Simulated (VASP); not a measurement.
A run of VASP 6.6.1:

The input INCAR:

```
SYSTEM = MgPb2N2
ALGO = Normal
EDIFF = 1E-6
ENCUT = 600
GGA = PE
GGA_COMPAT = .False.
ISIF = 2
ISMEAR = 1
LASPH = .True.
LCHARG = .False.
LREAL = .False.
LWAVE = .False.
NBANDS = 28
NELM = 120
PREC = Accurate
SIGMA = 0.22
```

File KPOINTS:

```
k-points
0
Gamma
  6 6 2
  0 0 0
```

File POSCAR:

```
MgPb2N2
1.0
    3.3917442120      0.0000000000      0.0000000000
   -1.6958721060      2.9373366507      0.0000000000
    0.0000000000      0.0000000000      9.2349600287
Mg Pb N
1 2 2
Direct
    0.0000000000      0.0000000000      0.0000000000
    0.6666666667      0.3333333333      0.2865500000
    0.3333333333      0.6666666667      0.7134500000
    0.6666666667      0.3333333333      0.8618210000
    0.3333333333      0.6666666667      0.1381790000
```

Potentials or basis: VASP PAW PBE potentials, release 64 (Mg, Pb_d, N).

The run is started by

```bash
$ cat potpaw_PBE.64/Mg/POTCAR potpaw_PBE.64/Pb_d/POTCAR potpaw_PBE.64/N/POTCAR > POTCAR
$ mpirun -np 1 vasp_std > vasp.out
```

Hardware: 1 thread of Intel Xeon 8481C (shared host).

Q: Estimate the wall time of this run.

A: It took 67 s on 1 thread of Intel Xeon 8481C, on a shared host, peak memory 0.26 GiB. Counts: scf iterations 15, k points 14.
